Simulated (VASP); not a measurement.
# Ge in VASP: single point with PBE

Aim: the single point of Ge with PBE.

Everything below comes from runs of VASP 6.6.1. Logs are shortened: lines on timing, memory, paths and dates and some standing lists are left out, and cuts for length are marked.

## 1. The cell of the first run

The cell holds a slab with vacuum, 6 atoms: a = 4.074 Å, b = 4.074 Å, c = 23.484 Å, α = 90.00°, β = 90.00°, γ = 120.00°.

## 2. Single point, PBE

The input, POSCAR:

```
Ge
1.0
    4.0736070252      0.0000000000      0.0000000000
   -2.0368035126      3.5278471688      0.0000000000
    0.0000000000      0.0000000000     23.4837000000
Ge
6
Direct
    0.0000000000      0.0000000000      0.3406619492
    0.3333333340      0.6666666660      0.3760704043
    0.3333333340      0.6666666660      0.4822957716
    0.6666666670      0.3333333330      0.5177042276
    0.6666666670      0.3333333330      0.6239295948
    0.0000000000      0.0000000000      0.6593380508
```

The input, INCAR.step1:

```
PREC = Accurate ; ENCUT = 520
EDIFF = 1E-6 ; ISMEAR = -1
SIGMA = 0.02 ; LREAL = False
LASPH = True ; NELM = 100
ALGO = Normal ; ISIF = 2
LWAVE = False ; LCHARG = True
LDIPOL = True ; IDIPOL = 3
DIPOL = 0.5 0.5 0.500 ; GGA = PE
NBANDS = 51
```

The input, KPOINTS.step1:

```
regular mesh
0
Gamma
  9 9 1
```

The input, INCAR.step2:

```
PREC = Accurate ; ENCUT = 520
EDIFF = 1E-6 ; ISMEAR = -5
SIGMA = 0.02 ; LREAL = False
LASPH = True ; NELM = 100
ALGO = Normal ; ISIF = 2
LWAVE = False ; LCHARG = False
LDIPOL = True ; IDIPOL = 3
DIPOL = 0.5 0.5 0.500 ; GGA = PE
LORBIT = 11 ; NBANDS = 51
NEDOS = 2001 ; ICHARG = 11
```

The input, KPOINTS.step2:

```
regular mesh
0
Gamma
  14 14 1
```

Potentials or basis: VASP PAW PBE potentials, release 64 (Ge_d).

Started as:

```sh
$ cat potpaw_PBE.64/Ge_d/POTCAR > POTCAR
$ cp INCAR.step1 INCAR
$ cp KPOINTS.step1 KPOINTS
$ mpirun -np 1 vasp_std > vasp.out
$ cp INCAR.step2 INCAR
$ cp KPOINTS.step2 KPOINTS
$ mpirun -np 1 vasp_std > vasp.out
```

OUTCAR:

```text
PREC = Accurate
   ENCUT = 520
   EDIFF = 1E-6
   ISMEAR = -5
   LREAL = False
   LASPH = True
   NELM = 100
   ISIF = 2
   GGA = PE
   LORBIT = 11
   ICHARG = 11

 ion  position               nearest neighbor table
   1  0.000  0.000  0.341-   2 2.49   2 2.49   2 2.49
   2  0.333  0.667  0.376-   1 2.49   1 2.49   1 2.49   3 2.49
   3  0.333  0.667  0.482-   4 2.49   2 2.49   4 2.49   4 2.49
   4  0.667  0.333  0.518-   5 2.49   3 2.49   3 2.49   3 2.49
   5  0.667  0.333  0.624-   4 2.49   6 2.49   6 2.49   6 2.49
   6  0.000  0.000  0.659-   5 2.49   5 2.49   5 2.49

  LATTYP: Found a hexagonal cell.
 ALAT       =     4.0736070252
 C/A-ratio  =     5.7648417863

  Lattice vectors:

 A1 = (   4.0736070252,   0.0000000000,   0.0000000000)
 A2 = (  -2.0368035126,   3.5278471688,   0.0000000000)
 A3 = (   0.0000000000,   0.0000000000,  23.4837000000)

Analysis of symmetry for initial positions (statically):
=====================================================================
 Subroutine PRICEL returns:
 Original cell was already a primitive cell.

 Routine SETGRP: Setting up the symmetry group for a
 hexagonal supercell.

 Subroutine GETGRP returns: Found 12 space group operations
 (whereof 12 operations were pure point group operations)
 out of a pool of 24 trial point group operations.

The static configuration has the point symmetry D_3d.

Analysis of symmetry for dynamics (positions and initial velocities):
=====================================================================
 Subroutine PRICEL returns:
 Original cell was already a primitive cell.

 Routine SETGRP: Setting up the symmetry group for a
 hexagonal supercell.

 Subroutine GETGRP returns: Found 12 space group operations
 (whereof 12 operations were pure point group operations)
 out of a pool of 24 trial point group operations.

The dynamic configuration has the point symmetry D_3d.

 Subroutine INISYM returns: Found 12 space group operations
 (whereof 12 operations are pure point group operations),
 and found     1 'primitive' translations

----------------------------------------------------------------------------------------

                                     Primitive cell

  volume of cell :     337.4857

  direct lattice vectors                    reciprocal lattice vectors
     4.073607025  0.000000000  0.000000000     0.245482687  0.141729496  0.000000000
[... 112 lines left out ...]
   IALGO  =     38    algorithm
   IMIX   =      4    mixing-type and parameters
     AMIX     =   0.40;   BMIX     =  1.00
     AMIX_MAG =   1.60;   BMIX_MAG =  1.00
  volume/ion in A,a.u.               =      56.25       379.58
  Fermi-wavevector in a.u.,A,eV,Ry     =   1.029792  1.946024 14.428588  1.060471
  Thomas-Fermi vector in A             =   2.163857
   LORBIT       =     11    0 simple, 1 ext, 2 COOP (PROOUT), +10 PAW based schemes
   GGA     = PE    functional components
   LHFCALC =     F    Hartree Fock is set to
   AEXX    =    0.0000 exact exchange contribution
   IVDW    =     0    specifies the selected vdW correction
   LEPSILON=     F    determine dielectric tensor
   LRPA    =     F    only Hartree local field effects (RPA)
 non-spin polarized calculation
 Fermi weights with tetrahedron method with Bloechl corrections
  energy-cutoff  :      520.00
  volume of cell :      337.49
 maximum number of plane-waves:      9149

 number of electron      83.9999930 magnetization

 dipolmoment           0.000000      0.000000     -0.000000 electrons x Angstroem

 Free energy of the ion-electron system (eV)
  ---------------------------------------------------
  ext. energy  EPLUGINS =         0.00000000
  ---------------------------------------------------
  free energy    TOTEN  =       -25.32320308 eV

  energy without entropy =      -25.32320308  energy(sigma->0) =      -25.32320308

 E-fermi :  -0.8999     XC(G=0):  -4.7204

 val. band max:       -0.9352921324   @ k =   0.4286   0.1429   0.0000
 cond. band min:      -0.9024722938   @ k =   0.3571   0.2143   0.0000
 fundamental gap:      0.0328198386
 Fermi energy:        -0.8999393374

 k-point     1 :       0.0000    0.0000    0.0000
  band No.  band energies     occupation
      1     -25.4286      2.00000
      2     -25.4286      2.00000
      3     -25.3983      2.00000
      4     -25.3863      2.00000
      5     -25.3728      2.00000
      6     -25.3728      2.00000
[... 1285 lines left out ...]
     50       4.8496      0.00000
     51       4.9710      0.00000

------------------------ aborting loop because EDIFF is reached ----------------------------------------

 vacuum level on the upper side and lower side of the slab       (xc-potential included)        -0.100        -0.100

  FORCE on cell =-STRESS in cart. coord.  units (eV):
  Direction    XX          YY          ZZ          XY          YZ          ZX
  --------------------------------------------------------------------------------------
  -------------------------------------------------------------------------------------
  Total       -0.6580418     -0.6580418      1.4884268      0.0000000     -0.0000000      0.0000000
  in kB       -3.1239830     -3.1239830      7.0661466      0.0000000     -0.0000000      0.0000000
  external PRESSURE =       0.2727269 kB  Pullay stress =       0.0000000 kB

 VOLUME and BASIS-vectors are now :
 -----------------------------------------------------------------------------
  energy-cutoff  :      520.00
  volume of cell :      337.49
      direct lattice vectors                 reciprocal lattice vectors
     4.073607025  0.000000000  0.000000000     0.245482687  0.141729496  0.000000000
    -2.036803513  3.527847169  0.000000000     0.000000000  0.283458991  0.000000000
     0.000000000  0.000000000 23.483700000     0.000000000  0.000000000  0.042582728

 POSITION                                       TOTAL-FORCE (eV/Angst)
 -----------------------------------------------------------------------------------
      0.00000      0.00000      8.00000        -0.000000     -0.000000      0.133287
      0.00000      2.35190      8.83152        -0.000000      0.000000     -0.497567
      0.00000      2.35190     11.32609         0.000000      0.000000      0.352896
      2.03680      1.17595     12.15761        -0.000000     -0.000000     -0.352896
      2.03680      1.17595     14.65218         0.000000     -0.000000      0.497567
      0.00000      0.00000     15.48370        -0.000000      0.000000     -0.133287
 -----------------------------------------------------------------------------------
    total drift:                                0.000040     -0.000023     -0.000164

  FREE ENERGIE OF THE ION-ELECTRON SYSTEM (eV)
  ---------------------------------------------------
  free  energy   TOTEN  =       -25.3232030760 eV

  energy  without entropy=      -25.3232030760  energy(sigma->0) =      -25.32320308

 vacuum level on the upper side and lower side of the slab         3.613         3.613

 total charge

# of ion       s       p       d       tot
------------------------------------------
    1        1.199   1.075   9.999  12.272
    2        1.154   1.181  10.017  12.351
    3        1.162   1.174  10.016  12.351
    4        1.162   1.174  10.016  12.351
    5        1.154   1.181  10.017  12.351
    6        1.199   1.075   9.999  12.272
--------------------------------------------------
tot          7.029   6.858  60.064  73.950
```

OUTCAR.step1:

```text
PREC = Accurate
   ENCUT = 520
   EDIFF = 1E-6
   ISMEAR = -1
   LREAL = False
   LASPH = True
   NELM = 100
   ISIF = 2
   GGA = PE

[... 870 lines left out ...]
      2.03680      1.17595     14.65218         0.000000     -0.000000      0.482399
      0.00000      0.00000     15.48370         0.000000      0.000000     -0.119686
 -----------------------------------------------------------------------------------
    total drift:                               -0.000006      0.000004      0.000045

  FREE ENERGIE OF THE ION-ELECTRON SYSTEM (eV)
  ---------------------------------------------------
  free  energy   TOTEN  =       -25.3121128679 eV

  energy  without entropy=      -25.3059970884  energy(sigma->0) =      -25.30905498

 vacuum level on the upper side and lower side of the slab         3.613         3.613
```

OSZICAR.step1:

```text
N       E                     dE             d eps       ncg     rms          rms(c)
DAV:   1     0.853526873730E+03    0.85353E+03   -0.44241E+04  1498   0.310E+03
DAV:   2     0.126468769724E+03   -0.72706E+03   -0.70714E+03  1320   0.808E+02
DAV:   3    -0.155020157862E+02   -0.14197E+03   -0.14027E+03  1635   0.220E+02
DAV:   4    -0.251666618228E+02   -0.96646E+01   -0.96203E+01  1413   0.674E+01
[... 14 lines left out ...]
DAV:  19    -0.253120847991E+02   -0.20293E-04   -0.11448E-06   879   0.839E-03    0.636E-04
DAV:  20    -0.253121062193E+02   -0.21420E-04   -0.18847E-06   912   0.922E-03    0.342E-04
DAV:  21    -0.253121099796E+02   -0.37603E-05   -0.23873E-07   916   0.143E-02    0.157E-04
DAV:  22    -0.253121124854E+02   -0.25058E-05   -0.22822E-07   846   0.463E-03    0.145E-04
DAV:  23    -0.253121128679E+02   -0.38251E-06   -0.81552E-08   874   0.611E-03
   1 F= -.25312113E+02 E0= -.25309055E+02  d E =-.611578E-02
```

Run time: 15 min. Hardware: 1 thread of Intel Xeon 8259CL, shared host; peak memory 0.53 GiB.

What came out:

| Item | Value |
| --- | --- |
| Valence electrons inside the program's atomic spheres | Ge 12.27, 12.35 (each value once) |
